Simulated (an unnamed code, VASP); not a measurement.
# Two plane-wave programs on AlGaAs2

```
Al Ga As
1.0
     2.00436   -3.47165    0.00000
     2.00436    1.15722    6.54365
    -6.01308   -3.47165    0.00000
Al Ga As
2 2 4
Cartesian
  -0.0359 -2.2523 6.5390
  -3.9728 -2.3766 6.5390
  2.0683 -1.2679 3.2744
  -0.0639 -4.5182 3.2744
  -2.0636 -3.3691 2.4538
  0.0592 -0.1026 2.4538
  2.0419 -1.2222 5.7278
  -2.0419 -1.0923 5.7278
```

Alike in both runs: task single point; functional PBEsol; k mesh 8 × 4 × 4; occupations tetrahedron; no spin polarisation.

|  | VASP | unnamed code |
| --- | --- | --- |
| version | VASP 6.6.1 | unnamed code |
| potentials or method | VASP PAW PBE potentials, release 64 (Al, Ga_d, As) | scalar-relativistic, plane waves, PAW |
| plane-wave cutoff (eV) | 500 | 420 |
| valence electrons in the cell | 52 | 92 |

|  | VASP | unnamed code | unnamed code less VASP |
| --- | --- | --- | --- |
| gap on the k mesh at the Fermi level (eV) | 0.77 | 0.77 | -0.005 |
| pressure (GPa) | 0.1 | -0.1 | -0.22 |
| traceless stress, the component that is largest in VASP (GPa) | 0.10 | 0.10 | -0.001 |
| rms of the force components (eV/Å) | 0.064 | 0.064 | +0.0003 |

VASP's potentials were made for PBE, not for PBEsol, and the unnamed code warns of the same on its side. Atom by atom the forces differ by 0.004 eV/Å (rms over components). VASP's potentials hold 52 valence electrons a cell and the unnamed code's 92, so a difference there can come from the potentials and not from the codes. The unnamed code's warnings: band table not solved further, tetrahedron derivatives may miss energy slope.

Cost of the runs:

|  | VASP | unnamed code |
| --- | --- | --- |
| wall time | not given | 24 s |
| run on | 1 core | 2 threads |
| processor | virtual AMD Turin | Arm Neoverse V2 |
| launch command | `mpirun -np 1 vasp_std > vasp.out` | `dft run input.yaml --threads 2 --pin off --max-ram 4096MiB --backend cpu --events-out ev --progress --plain --runs-dir out` |

Each time is that of a single run on a host shared with other jobs, which can slow it. A time includes anything else that the run computed. The unnamed code was a development build.
